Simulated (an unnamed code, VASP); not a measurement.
## OsSe in VASP and in the unnamed code

```
Os Se
1.0
     0.00000    2.72193    2.72193
     2.72193    0.00000    2.72193
     2.72193    2.72193    0.00000
Os Se
1 1
Direct
  0.00367 0.00367 0.99633
  0.25000 0.25000 0.25000
```

Alike in both runs: task single point; functional PBEsol; k mesh 10 × 10 × 10; occupations gaussian, width 0.05 eV; collinear spin.

|  | VASP | unnamed code |
| --- | --- | --- |
| version | VASP 6.6.1 | unnamed code |
| potentials or method | VASP PAW PBE potentials, release 64 (Os, Se), cutoff 520 eV | scalar-relativistic, plane waves, PAW |
| valence electrons in the cell | 14 | 32 |

The unnamed code gave:

```
gap on the k mesh at the Fermi level (eV)                     : none
pressure (GPa)                                                : 0.2
traceless stress, the component that is largest in VASP (GPa) : 1.31
rms of the force components (eV/Å)                            : 0.193
net moment per atom (μB)                                      : 0.00
```

Question: Which values does VASP return?

Answer: gap on the k mesh at the Fermi level (eV): none; pressure (GPa): 1.1; traceless stress, the component that is largest in VASP (GPa): 1.37; rms of the force components (eV/Å): 0.199; net moment per atom (μB): 0.00.

VASP's potentials were made for PBE, not for PBEsol. Atom by atom the forces differ by 0.006 eV/Å (rms over components). A gap of «none» marks a metal or a gap that the smearing closes. The functional is the same, so the differences come from potentials, cutoffs and numerics. VASP's potentials hold 14 valence electrons a cell and the unnamed code's 32, so a difference there can come from the potentials and not from the codes. The unnamed code's warnings: seeded moment not kept.

Spin-orbit coupling is off throughout.
